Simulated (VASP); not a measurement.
Ga3BSb2, 6 atoms in the cell. Symmetry: P-62m, No. 189, hexagonal system. The conventional cell has a = 5.464 Å, b = 5.464 Å, c = 7.689 Å, α = 90.00°, β = 90.00°, γ = 120.00°. Ga (site symmetry m2m) has 6 Ga at 2.86 to 3.90 Å and 4 Sb at 2.86 to 3.67 Å within 4.0 Å. Within 2.7 Å of B (site symmetry -62m) lie 2 Sb at 2.08 Å. Within 2.7 Å of Sb (site symmetry 3m) lie 1 B at 2.08 Å. The cell was generated, and may not be a known phase.

* Program: VASP 6.6.1
* Task: single point
* Functional: PBE
* Potentials or basis: VASP PAW PBE potentials, release 64 (Ga_d, B, Sb)
* Cutoff: 500 eV
* k mesh: 4 × 4 × 2
* Occupations: gaussian, width 0.2 eV
* Spin: no spin polarisation
* Dipole correction: no
* Further INCAR settings: ALGO = Normal; EDIFF = 1e-06; NBANDS = 35

Potentials or basis: VASP PAW PBE potentials, release 64 (Ga_d, B, Sb).

Command:

```bash
$ cat potpaw_PBE.64/Ga_d/POTCAR potpaw_PBE.64/B/POTCAR potpaw_PBE.64/Sb/POTCAR > POTCAR
$ mpirun -np 1 vasp_std > vasp.out
```

Hardware: 1 thread of Intel Xeon 8481C, on a shared host.

Problem. Estimate the wall time of this run.

Solution. Run time: 54 s on 1 thread of Intel Xeon 8481C, with other jobs on the host, peak memory 0.3 GiB. Counts: scf iterations 15, k points 8.
